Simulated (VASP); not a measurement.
Set up this calculation in VASP 6.6.1, as the native input.

```
Task                            : G0W0 quasiparticle levels
Functional                      : r2SCAN
Potentials or basis             : VASP PAW PBE potentials, release 64 (B_GW, P_GW)
Cutoff                          : 500 eV
k mesh                          : 4 × 4 × 4
Occupations                     : gaussian, width 0.01 eV
Spin                            : no spin polarisation
Dipole correction               : no
GW scheme                       : G0W0
GW iterations                   : 1
Cutoff of the response function : 60
Frequency points                : 48
Empty bands                     : 30
Further INCAR settings          : ALGO = EVGW0; EDIFF = 1e-08; NBANDS = 34
```

Crystal: BP.

```
CELL_PARAMETERS angstrom
0.00000 2.26832 2.26832
2.26832 0.00000 2.26832
2.26832 2.26832 0.00000
ATOMIC_POSITIONS crystal
B 0.00000 0.00000 0.00000
P 0.25000 0.25000 0.25000
```

One way to write it, as run:

POSCAR

```
BP
1.0
    0.0000000000      2.2683156689      2.2683156689
    2.2683156689      0.0000000000      2.2683156689
    2.2683156689      2.2683156689      0.0000000000
B P
1 1
Direct
    0.0000000000      0.0000000000      0.0000000000
    0.2500000000      0.2500000000      0.2500000000
```

INCAR.step1

```
SYSTEM = BP
PREC = Accurate
ENCUT = 500
EDIFF = 1E-8
ISMEAR = 0
SIGMA = 0.01
LREAL = .False.
LASPH = .True.
NELM = 60
ALGO = Normal
LWAVE = .True.
LCHARG = .False.
METAGGA = R2SCAN
LMIXTAU = .True.
```

INCAR.step2

```
SYSTEM = BP
PREC = Accurate
ENCUT = 500
EDIFF = 1E-8
ISMEAR = 0
SIGMA = 0.01
LREAL = .False.
LASPH = .True.
NELM = 1
ALGO = Exact
LWAVE = .True.
LCHARG = .False.
METAGGA = R2SCAN
LMIXTAU = .True.
NBANDS = 34
LOPTICS = .True.
ISTART = 1
```

INCAR.step3

```
SYSTEM = BP
PREC = Accurate
ENCUT = 500
EDIFF = 1E-8
ISMEAR = 0
SIGMA = 0.01
LREAL = .False.
LASPH = .True.
ALGO = EVGW0
LWAVE = .False.
LCHARG = .False.
METAGGA = R2SCAN
LMIXTAU = .True.
NELMGW = 1
NBANDS = 34
ENCUTGW = 60
NOMEGA = 48
PRECFOCK = Fast
ISTART = 1
NBANDSGW = 12
```

KPOINTS

```
Automatic mesh
0
Gamma
  4 4 4
  0 0 0
```

Potentials or basis: VASP PAW PBE potentials, release 64 (B_GW, P_GW).

The run is started by

```sh
$ cat potpaw_PBE.64/B_GW/POTCAR potpaw_PBE.64/P_GW/POTCAR > POTCAR
$ cp INCAR.step1 INCAR
$ mpirun -np 1 vasp_std > vasp.out
$ cp INCAR.step2 INCAR
$ mpirun -np 1 vasp_std > vasp.out
$ cp INCAR.step3 INCAR
$ mpirun -np 1 vasp_std > vasp.out
```

Results of the run:

* Band gap on the k mesh, mean-field level: 1.49 eV, indirect (least direct gap 3.58 eV)
* Quasiparticle gap: 1.80 eV
* Least direct quasiparticle gap: 4.24 eV

Caveat: the k points lie up to 0.60 Å⁻¹ apart; bands, screening cutoff and mesh are small and nothing is extrapolated, so the quasiparticle values aren't converged.

It took 100 s on 1 thread of Intel Xeon 8259CL, with other jobs on the host, peak memory 0.2 GiB.
